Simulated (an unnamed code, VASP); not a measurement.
**HC10: VASP beside the unnamed code**

Contents of INCAR:

```
SYSTEM = HC10
PREC = Accurate
ENCUT = 520
EDIFF = 1E-7
ISMEAR = 0
SIGMA = 0.1
LREAL = Auto
LASPH = .TRUE.
NELM = 80
ALGO = Normal
ISIF = 2
LWAVE = .FALSE.
LCHARG = .FALSE.
LDIPOL = .TRUE.
IDIPOL = 3
DIPOL = 0.5 0.5 0.297
GGA = PE
NBANDS = 58
```

KPOINTS

```
Automatic mesh
0
G
  4 3 1
  0 0 0
```

Contents of POSCAR:

```
HC10
1.0
    8.5436715410      0.0000000000      0.0000000000
   -2.1359178852      8.6110540228      0.0000000000
    0.0000000000      0.0000000000     22.7788015587
C H
20 2
Direct
    0.0782061927      0.9794914374      0.1756018634
    0.5782061927      0.9794914374      0.1756018634
    0.4115395260      0.9794914374      0.1756018634
    0.9115395260      0.9794914374      0.1756018634
    0.3230790520      0.9589828748      0.2291807119
    0.8230790520      0.9589828748      0.2291807119
    0.1564123854      0.9589828748      0.2291807119
    0.6564123854      0.9589828748      0.2291807119
    0.0669021191      0.9383827998      0.2826780623
    0.5669021191      0.9383827998      0.2826780623
    0.4022889535      0.9383826011      0.2826780666
    0.9022889535      0.9383826011      0.2826780666
    0.3111130358      0.9176686260      0.3364248459
    0.8111130358      0.9176686260      0.3364248459
    0.1477209834      0.9176686383      0.3364247639
    0.6477209834      0.9176686383      0.3364247639
    0.0473696299      0.8987954532      0.3853929922
    0.5473696299      0.8987954532      0.3853929922
    0.4020260968      0.8987947219      0.3853934781
    0.9020260968      0.8987947219      0.3853934781
    0.1530087068      0.2321282990      0.4472926491
    0.4146058421      0.2321282990      0.4472926491
```

Input for the unnamed code:

```yaml
crystal:
  lattice:
    - [8.543671541, 0.0, 0.0]
    - [-2.1359178852, 8.6110540228, 0.0]
    - [0.0, 0.0, 22.7788015587]
  atoms:
    - { symbol: C, position: [0.0782061927, 0.9794914374, 0.1756018634] }
    - { symbol: C, position: [0.5782061927, 0.9794914374, 0.1756018634] }
    - { symbol: C, position: [0.411539526, 0.9794914374, 0.1756018634] }
    - { symbol: C, position: [0.911539526, 0.9794914374, 0.1756018634] }
    - { symbol: C, position: [0.323079052, 0.9589828748, 0.2291807119] }
    - { symbol: C, position: [0.823079052, 0.9589828748, 0.2291807119] }
    - { symbol: C, position: [0.1564123854, 0.9589828748, 0.2291807119] }
    - { symbol: C, position: [0.6564123854, 0.9589828748, 0.2291807119] }
    - { symbol: C, position: [0.0669021191, 0.9383827998, 0.2826780623] }
    - { symbol: C, position: [0.5669021191, 0.9383827998, 0.2826780623] }
    - { symbol: C, position: [0.4022889535, 0.9383826011, 0.2826780666] }
    - { symbol: C, position: [0.9022889535, 0.9383826011, 0.2826780666] }
    - { symbol: C, position: [0.3111130358, 0.917668626, 0.3364248459] }
    - { symbol: C, position: [0.8111130358, 0.917668626, 0.3364248459] }
    - { symbol: C, position: [0.1477209834, 0.9176686383, 0.3364247639] }
    - { symbol: C, position: [0.6477209834, 0.9176686383, 0.3364247639] }
    - { symbol: C, position: [0.0473696299, 0.8987954532, 0.3853929922] }
    - { symbol: C, position: [0.5473696299, 0.8987954532, 0.3853929922] }
    - { symbol: C, position: [0.4020260968, 0.8987947219, 0.3853934781] }
    - { symbol: C, position: [0.9020260968, 0.8987947219, 0.3853934781] }
    - { symbol: H, position: [0.1530087068, 0.232128299, 0.4472926491] }
    - { symbol: H, position: [0.4146058421, 0.232128299, 0.4472926491] }
basis:
  ecutwfc: 420
kpoints:
  mp_grid: { grid: [4, 3, 1] }
hamiltonian:
  xc: pbe
  pseudopotentials: { kind: paw, paw: { folder: soft_1 } }
scf:
  occupations: { method: gaussian, width: 0.1 }
output:
  forces: true
  eigenvalues: true
efield:
  axis: 3
  dipole_correction: true
  ramp_width: 0.04
```

Alike in both runs: task single point; functional PBE; k mesh 4 × 3 × 1; occupations gaussian, width 0.1 eV; no spin polarisation.

|  | VASP | unnamed code |
| --- | --- | --- |
| version | VASP 6.6.1 | unnamed code |
| potentials or method | VASP PAW PBE potentials, release 64 (C, H) | scalar-relativistic, plane waves, PAW |
| plane-wave cutoff (eV) | 520 | 420 |
| valence electrons in the cell | 82 | 82 |

```csv
,VASP,unnamed code,unnamed code less VASP
gap on the k mesh at the Fermi level (eV),0.26,0.26,+0.001
least direct gap on the mesh (eV),0.33,0.33,+0.004
rms of the force components (eV/Å),1.762,1.769,+0.0070
```

Atom by atom the forces differ by 0.024 eV/Å (rms over components).

Cost of the runs:

- unnamed code: 131 s of wall time on 2 threads of an Arm Neoverse N1, started by `dft run input.yaml --threads 2 --pin off --max-ram 6144MiB --backend cpu --events-out ev --progress --plain --runs-dir out`.

Each time is that of a single run on a shared host, so it is rough. A time includes anything else that the run computed. The unnamed code was a development build. These times show the scale of the cost.
